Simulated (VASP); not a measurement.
# Si62P (a cell with a defect) in VASP: further runs, part 2 of 2

VASP 6.6.1. Earlier steps stand in the parts before.

### 3 Relaxation of the atoms, PBE, collinear spin

INCAR

```
SYSTEM = Si62P
ALGO = Normal
EDIFF = 1E-6
EDIFFG = -0.03
ENCUT = 520
GGA = PE
IBRION = 2
ISIF = 2
ISMEAR = 0
ISPIN = 2
LASPH = .TRUE.
LCHARG = .FALSE.
LORBIT = 11
LREAL = Auto
LUSENCCL = .FALSE.
LWAVE = .FALSE.
MAGMOM = 0 0 0 0 0 0 0 0 0 0 0 0 0 0 0 0 0 0 0 0 0 0 0 0 0 0 0 0 0 0 0 0 0 0 0 0 0 0 0 0 0 0 0 0 0 0 0 0 0 0 0 0 0 0 0 0 0 0 0 0 0 0 1
NELECT = 251.0
NELM = 150
NSW = 80
PREC = Accurate
SIGMA = 0.02
```

KPOINTS

```
k-points
0
G
  1 1 1
  0 0 0
```

POSCAR

```
Si62P
1.0
   10.8600000000      0.0000000000      0.0000000000
    0.0000000000     10.8600000000      0.0000000000
    0.0000000000      0.0000000000     10.8600000000
Si P
62 1
Direct
    0.5005095000      0.0048530000      0.0021689000
    0.6230800000      0.1222021000      0.1234719000
    0.7493666000      0.2520262000      0.0061289000
    0.8736200000      0.3709394000      0.1236378000
    0.7509371000      0.0024588000      0.2494789000
    0.8792287000      0.1266958000      0.3794829000
    0.0026640000      0.0032830000      0.0030027000
    0.1236228000      0.1182563000      0.1291111000
    0.2470151000      0.2481327000      0.0027399000
    0.3803187000      0.3787421000      0.1245018000
    0.5025844000      0.4979730000     -0.0008572000
    0.6292853000      0.6218671000      0.1201219000
    0.7481315000      0.7520258000     -0.0022869000
    0.8742238000      0.8765326000      0.1199112000
    0.2567640000     -0.0025909000      0.2547589000
    0.3713270000      0.1249251000      0.3765677000
    0.5030800000      0.2534942000      0.2508990000
    0.6196697000      0.3755508000      0.3741416000
    0.7480551000      0.5030258000      0.2462172000
    0.8806778000      0.6260234000      0.3742164000
    0.5016017000      0.0030835000      0.4990147000
    0.6268671000      0.1262168000      0.6234819000
    0.7510936000      0.2484088000      0.5013649000
    0.8738522000      0.3772131000      0.6278801000
    0.7536766000      0.0014938000      0.7473795000
    0.8737884000      0.1213581000      0.8786505000
    0.1236688000      0.6234514000      0.1235716000
    0.2486134000      0.7488194000     -0.0045248000
    0.3793580000      0.8761139000      0.1261380000
    0.0044726000      0.2500307000      0.2490096000
    0.1216587000      0.3727852000      0.3762136000
    0.2497856000      0.4974650000      0.2484331000
    0.3703998000      0.6212862000      0.3767327000
    0.5003400000      0.7489705000      0.2496280000
    0.6275949000      0.8757692000      0.3763224000
   -0.0030234000      0.0011272000      0.4968326000
    0.1258868000      0.1235757000      0.6277528000
    0.2499722000      0.2452066000      0.4992750000
    0.3757904000      0.3769042000      0.6277561000
    0.5007009000      0.5049801000      0.4962050000
    0.6240941000      0.6208184000      0.6228462000
    0.7463182000      0.7474823000      0.5024541000
    0.8742941000      0.8786136000      0.6257174000
    0.2517147000      0.0035806000      0.7482459000
    0.3741550000      0.1276743000      0.8754014000
    0.4982740000      0.2579263000      0.7449101000
    0.6248442000      0.3754756000      0.8740675000
    0.7510807000      0.4998329000      0.7505137000
    0.8752766000      0.6239642000      0.8760090000
   -0.0037204000      0.7505654000      0.2468152000
    0.1279363000      0.8792654000      0.3731578000
   -0.0046722000      0.4952052000      0.4984465000
    0.1237917000      0.6254242000      0.6269897000
    0.2491062000      0.7477098000      0.5073836000
    0.3750965000      0.8754566000      0.6229319000
    0.0006687000      0.2497716000      0.7514823000
    0.2496266000      0.4957297000      0.7460444000
    0.3772093000      0.6266213000      0.8747162000
    0.5015172000      0.7537439000      0.7473133000
    0.6282270000      0.8799975000      0.8785207000
   -0.0011156000      0.7516703000      0.7495362000
    0.1220780000      0.8728214000      0.8735476000
   -0.0032817000      0.5033605000      0.0020965000
```

Potentials or basis: VASP PAW PBE potentials, release 64 (Si, P).

On the command line:

```
$ cat potpaw_PBE.64/Si/POTCAR potpaw_PBE.64/P/POTCAR > POTCAR
$ mpirun -np 1 vasp_gam > vasp.out
```

It took 19 min on 1 × NVIDIA H100 80GB with 1 thread of AMD EPYC 7R13 (Zen 3), shared host; peak memory 1.9 GiB.

It converged, with:

```
Free energy                                           : -344.9696 eV
Energy gained by relaxing                             : 19.4 meV/atom
Ionic steps                                           : 18
Largest force after relaxing                          : 0.024 eV/Å
Net moment                                            : 1.00 μB per cell
Site moments                                          : Si +0.01, +0.00, +0.02 (each value once); P +0.06 μB
Valence electrons inside the program's atomic spheres : Si 1.68, 1.69, 1.66, 1.63, 1.70 (each value once); P 2.50
```

Forces in eV/Å, atoms in the order of the input:
```
Si   0.002  0.006 -0.002
Si  -0.001 -0.003  0.003
Si   0.000  0.000  0.005
Si  -0.005  0.001  0.003
Si   0.004  0.000 -0.002
Si   0.006 -0.015 -0.002
Si   0.002  0.002 -0.002
Si   0.002 -0.006 -0.004
Si  -0.012  0.014 -0.016
Si  -0.006  0.002  0.003
Si  -0.006  0.001 -0.006
Si   0.000 -0.001  0.004
Si  -0.002 -0.001 -0.004
Si   0.013 -0.002 -0.005
Si   0.007 -0.007  0.002
Si  -0.005  0.004 -0.002
Si  -0.004 -0.001 -0.009
Si  -0.002  0.002  0.008
Si  -0.005 -0.006  0.002
Si   0.005  0.007  0.001
Si  -0.004  0.002 -0.003
Si   0.001 -0.001  0.007
Si  -0.001  0.002  0.001
Si   0.005  0.006 -0.001
Si   0.001  0.002 -0.004
Si  -0.003 -0.003  0.003
Si   0.001  0.001  0.006
Si   0.000  0.000  0.005
Si  -0.006 -0.007 -0.002
Si   0.003 -0.004 -0.002
Si   0.004  0.008  0.008
Si   0.001  0.000 -0.005
Si   0.008  0.003  0.000
Si  -0.005 -0.004 -0.013
Si  -0.004  0.003  0.005
Si   0.005  0.003  0.000
Si   0.000 -0.006 -0.010
Si  -0.003  0.000 -0.006
Si  -0.002 -0.001 -0.002
Si  -0.001  0.001 -0.003
Si  -0.002 -0.003  0.008
Si   0.001 -0.005 -0.005
Si   0.007 -0.005  0.004
Si   0.001 -0.005 -0.002
Si   0.003  0.008  0.009
Si  -0.001 -0.002 -0.007
Si   0.001  0.013  0.007
Si   0.002  0.000  0.001
Si  -0.010  0.010 -0.001
Si   0.003  0.006  0.006
Si   0.010  0.002  0.003
Si   0.002 -0.001 -0.003
Si   0.000  0.000  0.004
Si   0.001 -0.010  0.006
Si  -0.004 -0.013 -0.005
Si   0.015  0.008  0.009
Si  -0.007 -0.012  0.015
Si   0.005  0.006 -0.010
Si  -0.001 -0.011 -0.011
Si  -0.005 -0.002 -0.013
Si   0.003 -0.003  0.002
Si  -0.006  0.003  0.008
P   -0.012  0.011  0.012
```

Step by step:
```
step  energy change (eV)  largest force (eV/Å)  pressure (GPa)
   1              0.0000                1.5572           -0.14
   2             -1.0161                0.4884           -0.35
   3             -1.0177                0.4755           -0.35
   4             -1.1061                0.2630           -0.35
   5             -1.1227                0.2057           -0.35
   6             -1.1595                0.1690           -0.36
   7             -1.1692                0.1898           -0.36
   8             -1.1908                0.1121           -0.39
   9             -1.1958                0.1740           -0.40
  10             -1.2090                0.0724           -0.43
  11             -1.2105                0.0850           -0.44
  12             -1.2166                0.0673           -0.45
  13             -1.2168                0.0792           -0.46
  14             -1.2208                0.0558           -0.47
  15             -1.2212                0.0488           -0.47
  16             -1.2230                0.0331           -0.48
  17             -1.2230                0.0332           -0.48
  18             -1.2239                0.0241           -0.48
```

Final structure:
```xyz
63
Lattice="10.8600 0.0000 0.0000 0.0000 10.8600 0.0000 0.0000 0.0000 10.8600" Properties=species:S:1:pos:R:3 pbc="T T T"
Si    5.4260    0.0072    0.0148
Si    6.8031    1.3813    1.3424
Si    8.1713    2.7593   10.8555
Si    9.5197    4.1566    1.3395
Si    8.1344    0.0244    2.7254
Si    9.5154    1.3825    4.0583
Si   10.8586    0.0036    0.0029
Si    1.3433    1.4000    1.3147
Si    2.7309    2.7038   10.8005
Si    4.0370    4.0892    1.3155
Si    5.4320    5.4344    0.0033
Si    6.7685    6.8030    1.3683
Si    8.1327    8.1629    0.0356
Si    9.4908    9.5268    1.3700
Si    2.7177    0.0152    2.6933
Si    4.0849    1.3487    4.0506
Si    5.4213    2.7139    2.6948
Si    6.7870    4.0767    4.0738
Si    8.1309    5.4688    2.7288
Si    9.4919    6.8004    4.0925
Si    5.4355    0.0005    5.4289
Si    6.8122    1.3515    6.7776
Si    8.1679    2.7166    5.4417
Si    9.5468    4.0905    6.8265
Si    8.1684    0.0150    8.1430
Si    9.5503    1.4001    9.5151
Si    1.2786    6.7744    1.3400
Si    2.6752    8.1241   10.8568
Si    4.0535    9.4917    1.3450
Si    0.0013    2.7608    2.6908
Si    1.3588    4.0732    4.0730
Si    2.6734    5.4302    2.6912
Si    4.0522    6.7766    4.0584
Si    5.4109    8.1579    2.7265
Si    6.7882    9.5058    4.0732
Si   10.8460    0.0099    5.4348
Si    1.3978    1.3553    6.7798
Si    2.7275    2.7080    5.4040
Si    4.0824    4.0360    6.7792
Si    5.4265    5.4475    5.4347
Si    6.8022    6.7792    6.8068
Si    8.1368    8.1586    5.4495
Si    9.5163    9.4928    6.8067
Si    2.7235   10.8385    8.1349
Si    4.0810    1.3502    9.4621
Si    5.4556    2.7071    8.1354
Si    6.7873    4.0727    9.5005
Si    8.1681    5.4312    8.1861
Si    9.5208    6.7728    9.5819
Si   10.8246    8.1620    2.7291
Si    1.3551    9.5083    4.0736
Si   10.8589    5.4356    5.4310
Si    1.3456    6.7493    6.8233
Si    2.7201    8.1304    5.4397
Si    4.0842    9.4855    6.7794
Si    0.0666    2.7112    8.1346
Si    2.7269    5.3709    8.1310
Si    4.0349    6.7445    9.5175
Si    5.4199    8.1279    8.1446
Si    6.7881    9.5081    9.5056
Si    0.0026    8.1242    8.1850
Si    1.3590    9.5054    9.5008
P     0.0182    5.4165   10.8430
```

Levels at points of the mesh, in eV from the Fermi level:
Spin up:
| k point | band 124 | band 125 | band 126 | band 127 | band 128 | band 129 |
| --- | --- | --- | --- | --- | --- | --- |
| (0.00, 0.00, 0.00) | -0.47 | -0.46 | -0.04 | 0.41 | 0.42 | 0.60 |
Spin down:
```csv
k point,band 123,band 124,band 125,band 126,band 127,band 128
"(0.00, 0.00, 0.00)",-0.74,-0.45,-0.45,0.04,0.45,0.45
```

Caveat: the k points lie up to 0.58 Å⁻¹ apart; the cell carries a net charge on a neutralising background, which shifts energy and pressure; the cell is charged against a uniform background, so pressure and absolute levels hang on convention.

### 4 Relaxation of the atoms, PBE, collinear spin

INCAR

```
PREC = Accurate
ENCUT = 520
EDIFF = 1E-6
ISMEAR = 0
SIGMA = 0.02
LREAL = Auto
LASPH = T
NELM = 150
ALGO = Normal
ISIF = 2
LWAVE = F
LCHARG = F
ISPIN = 2
MAGMOM = 0 0 0 0 0 0 0 0 0 0 0 0 0 0 0 0 0 0 0 0 0 0 0 0 0 0 0 0 0 0 0 0 0 0 0 0 0 0 0 0 0 0 0 0 0 0 0 0 0 0 0 0 0 0 0 0 0 0 0 0 0 0 1
LORBIT = 11
GGA = PE
IBRION = 2
NSW = 80
EDIFFG = -0.03
NELECT = 251.0
LUSENCCL = F
```

KPOINTS

```
regular mesh
0
Gamma
  1 1 1
```

POSCAR

```
Si62P
1.0
   10.8600000000      0.0000000000      0.0000000000
    0.0000000000     10.8600000000      0.0000000000
    0.0000000000      0.0000000000     10.8600000000
Si P
62 1
Direct
    0.5000000000      0.0000000000      0.0000000000
    0.6250000000      0.1250000000      0.1250000000
    0.7500000000      0.2500000000      0.0000000000
    0.8750000000      0.3750000000      0.1250000000
    0.7500000000      0.0000000000      0.2500000000
    0.8750000000      0.1250000000      0.3750000000
    0.0000000000      0.0000000000      0.0000000000
    0.1250000000      0.1250000000      0.1250000000
    0.2500000000      0.2500000000      0.0000000000
    0.3750000000      0.3750000000      0.1250000000
    0.5000000000      0.5000000000      0.0000000000
    0.6250000000      0.6250000000      0.1250000000
    0.7500000000      0.7500000000      0.0000000000
    0.8750000000      0.8750000000      0.1250000000
    0.2500000000      0.0000000000      0.2500000000
    0.3750000000      0.1250000000      0.3750000000
    0.5000000000      0.2500000000      0.2500000000
    0.6250000000      0.3750000000      0.3750000000
    0.7500000000      0.5000000000      0.2500000000
    0.8750000000      0.6250000000      0.3750000000
    0.5000000000      0.0000000000      0.5000000000
    0.6250000000      0.1250000000      0.6250000000
    0.7500000000      0.2500000000      0.5000000000
    0.8750000000      0.3750000000      0.6250000000
    0.7500000000      0.0000000000      0.7500000000
    0.8750000000      0.1250000000      0.8750000000
    0.1250000000      0.6250000000      0.1250000000
    0.2500000000      0.7500000000      0.0000000000
    0.3750000000      0.8750000000      0.1250000000
    0.0000000000      0.2500000000      0.2500000000
    0.1250000000      0.3750000000      0.3750000000
    0.2500000000      0.5000000000      0.2500000000
    0.3750000000      0.6250000000      0.3750000000
    0.5000000000      0.7500000000      0.2500000000
    0.6250000000      0.8750000000      0.3750000000
    0.0000000000      0.0000000000      0.5000000000
    0.1250000000      0.1250000000      0.6250000000
    0.2500000000      0.2500000000      0.5000000000
    0.3750000000      0.3750000000      0.6250000000
    0.5000000000      0.5000000000      0.5000000000
    0.6250000000      0.6250000000      0.6250000000
    0.7500000000      0.7500000000      0.5000000000
    0.8750000000      0.8750000000      0.6250000000
    0.2500000000      0.0000000000      0.7500000000
    0.3750000000      0.1250000000      0.8750000000
    0.5000000000      0.2500000000      0.7500000000
    0.6250000000      0.3750000000      0.8750000000
    0.7500000000      0.5000000000      0.7500000000
    0.8750000000      0.6250000000      0.8750000000
    0.0000000000      0.7500000000      0.2500000000
    0.1250000000      0.8750000000      0.3750000000
    0.0000000000      0.5000000000      0.5000000000
    0.1250000000      0.6250000000      0.6250000000
    0.2500000000      0.7500000000      0.5000000000
    0.3750000000      0.8750000000      0.6250000000
    0.0000000000      0.2500000000      0.7500000000
    0.2500000000      0.5000000000      0.7500000000
    0.3750000000      0.6250000000      0.8750000000
    0.5000000000      0.7500000000      0.7500000000
    0.6250000000      0.8750000000      0.8750000000
    0.0000000000      0.7500000000      0.7500000000
    0.1250000000      0.8750000000      0.8750000000
    0.1250000000      0.3750000000     -0.1250000000
```

On the command line:

```
$ cat potpaw_PBE.64/Si/POTCAR potpaw_PBE.64/P/POTCAR > POTCAR
$ mpirun -np 1 vasp_gam > vasp.out
```

Wall time 19 min (1 × NVIDIA H100 80GB with 1 thread of AMD EPYC 7R13 (Zen 3), shared host); peak memory 1.9 GiB.

Results (log left out):

* Free energy: -344.9700 eV
* Energy gained by relaxing: 2.9 meV/atom
* Ionic steps: 16
* Largest force after relaxing: 0.021 eV/Å
* Net moment: 1.00 μB per cell
* Site moments: Si +0.01, +0.00, +0.02 (each value once); P +0.06 μB
* Valence electrons inside the program's atomic spheres: Si 1.68, 1.63, 1.69, 1.70, 1.66 (each value once); P 2.50

Forces on the atoms (eV/Å):
```
Si   0.010 -0.010  0.001
Si   0.000  0.011  0.010
Si   0.000 -0.004 -0.002
Si   0.009  0.016 -0.009
Si   0.010  0.004 -0.010
Si  -0.010  0.011  0.000
Si   0.003 -0.003 -0.003
Si   0.000  0.005  0.000
Si   0.006 -0.006  0.006
Si  -0.005  0.000  0.000
Si   0.003 -0.003 -0.003
Si  -0.002  0.001  0.001
Si   0.002 -0.002 -0.003
Si  -0.001  0.002  0.001
Si  -0.003  0.004 -0.005
Si  -0.008  0.008  0.005
Si  -0.004  0.003 -0.005
Si   0.002 -0.007 -0.002
Si   0.002 -0.003 -0.002
Si  -0.001  0.001  0.002
Si   0.005 -0.005 -0.005
Si  -0.005  0.008  0.008
Si   0.005  0.003  0.004
Si   0.000  0.000  0.005
Si   0.005  0.004  0.003
Si   0.000  0.005  0.000
Si  -0.016 -0.009 -0.009
Si   0.004  0.000 -0.002
Si  -0.011  0.000  0.010
Si   0.002 -0.004  0.000
Si   0.003 -0.003  0.010
Si   0.004 -0.002  0.000
Si  -0.011  0.010  0.000
Si  -0.004 -0.010 -0.010
Si   0.006 -0.006 -0.006
Si  -0.001 -0.010 -0.010
Si  -0.004  0.001  0.001
Si  -0.009  0.009 -0.005
Si  -0.001  0.004  0.001
Si   0.010  0.001 -0.010
Si   0.000  0.010  0.011
Si   0.010 -0.010  0.004
Si  -0.010  0.000  0.011
Si  -0.009 -0.005  0.009
Si  -0.001  0.001  0.004
Si   0.005  0.009  0.009
Si  -0.010 -0.003 -0.003
Si   0.000 -0.002 -0.004
Si   0.009 -0.009  0.016
Si   0.003 -0.002 -0.002
Si   0.007 -0.002 -0.002
Si   0.003 -0.003 -0.003
Si   0.000  0.000  0.005
Si  -0.003 -0.005  0.004
Si  -0.008  0.005  0.008
Si  -0.006 -0.006 -0.006
Si   0.006  0.006 -0.006
Si  -0.005  0.000  0.000
Si  -0.004 -0.005  0.003
Si   0.002 -0.002 -0.007
Si   0.002  0.000 -0.004
Si   0.003  0.010 -0.003
P    0.006 -0.006 -0.006
```

Step by step:
```
step  energy change (eV)  largest force (eV/Å)  pressure (GPa)
   1              0.0000                0.5591           -0.35
   2             -0.1074                0.2563           -0.37
   3             -0.1126                0.1852           -0.36
   4             -0.1377                0.1168           -0.37
   5             -0.1456                0.1775           -0.38
   6             -0.1575                0.1174           -0.39
   7             -0.1630                0.0983           -0.41
   8             -0.1710                0.0672           -0.43
   9             -0.1724                0.0955           -0.44
  10             -0.1768                0.0733           -0.46
  11             -0.1768                0.0769           -0.46
  12             -0.1793                0.0567           -0.47
  13             -0.1796                0.0463           -0.47
  14             -0.1810                0.0321           -0.48
  15             -0.1810                0.0341           -0.48
  16             -0.1818                0.0208           -0.49
```

Final structure:
```
CELL_PARAMETERS angstrom
10.86000 0.00000 0.00000
0.00000 10.86000 0.00000
0.00000 0.00000 10.86000
ATOMIC_POSITIONS crystal
Si 0.50015 0.99985 0.99979
Si 0.62611 0.12693 0.12513
Si 0.75362 0.25414 0.99870
Si 0.87401 0.38099 0.12599
Si 0.74898 0.00206 0.25102
Si 0.87487 0.12693 0.37389
Si 0.99981 0.99996 0.00019
Si 0.12483 0.12714 0.12125
Si 0.24853 0.25147 0.99261
Si 0.37286 0.37517 0.12125
Si 0.50004 0.50019 0.00019
Si 0.62260 0.62599 0.12599
Si 0.74923 0.75077 0.00378
Si 0.87401 0.87740 0.12599
Si 0.24884 0.00115 0.24816
Si 0.37605 0.12395 0.37303
Si 0.49884 0.25116 0.24816
Si 0.62548 0.37372 0.37452
Si 0.74923 0.50378 0.25077
Si 0.87401 0.62599 0.37740
Si 0.50007 0.99993 0.49993
Si 0.62697 0.12395 0.62395
Si 0.75184 0.25116 0.50116
Si 0.87875 0.37517 0.62714
Si 0.75184 0.00115 0.75116
Si 0.87875 0.12714 0.87517
Si 0.11901 0.62599 0.12599
Si 0.24586 0.74638 0.99870
Si 0.37307 0.87389 0.12513
Si 0.00130 0.25414 0.24638
Si 0.12516 0.37484 0.37493
Si 0.24586 0.49870 0.24638
Si 0.37307 0.62513 0.37389
Si 0.49794 0.75102 0.25102
Si 0.62472 0.87528 0.37528
Si 0.00021 0.99985 0.49985
Si 0.12835 0.12361 0.62361
Si 0.25113 0.24887 0.49805
Si 0.37639 0.37165 0.62361
Si 0.50015 0.49979 0.49985
Si 0.62611 0.62513 0.62692
Si 0.74898 0.75102 0.50206
Si 0.87487 0.87389 0.62692
Si 0.25113 0.99805 0.74887
Si 0.37639 0.12361 0.87165
Si 0.50195 0.24887 0.74887
Si 0.62507 0.37484 0.87484
Si 0.75362 0.49870 0.75414
Si 0.87401 0.62599 0.88099
Si 0.99622 0.75077 0.25077
Si 0.12628 0.87452 0.37452
Si 0.99981 0.50019 0.49996
Si 0.12483 0.62125 0.62714
Si 0.24884 0.74816 0.50116
Si 0.37605 0.87303 0.62395
Si 0.00739 0.25147 0.75147
Si 0.24853 0.49261 0.75147
Si 0.37286 0.62125 0.87517
Si 0.49884 0.74816 0.75116
Si 0.62548 0.87452 0.87372
Si 0.00130 0.74638 0.75414
Si 0.12516 0.87493 0.87484
P 0.12366 0.37634 0.87634
```

Levels at points of the mesh, in eV from the Fermi level:
Spin up:
| k point | band 123 | band 124 | band 125 | band 126 | band 127 | band 128 | band 129 | band 130 |
| --- | --- | --- | --- | --- | --- | --- | --- | --- |
| (0.00, 0.00, 0.00) | -0.82 | -0.47 | -0.47 | -0.04 | 0.41 | 0.41 | 0.60 | 0.61 |
Spin down:
```
           k point  band 122  band 123  band 124  band 125  band 126  band 127  band 128  band 129
(0.00, 0.00, 0.00)     -1.32     -0.75     -0.45     -0.45      0.04      0.45      0.45      0.60
```

Caveat: the k points lie up to 0.58 Å⁻¹ apart; the cell carries a net charge on a neutralising background, which shifts energy and pressure; the cell is charged against a uniform background, so pressure and absolute levels hang on convention.
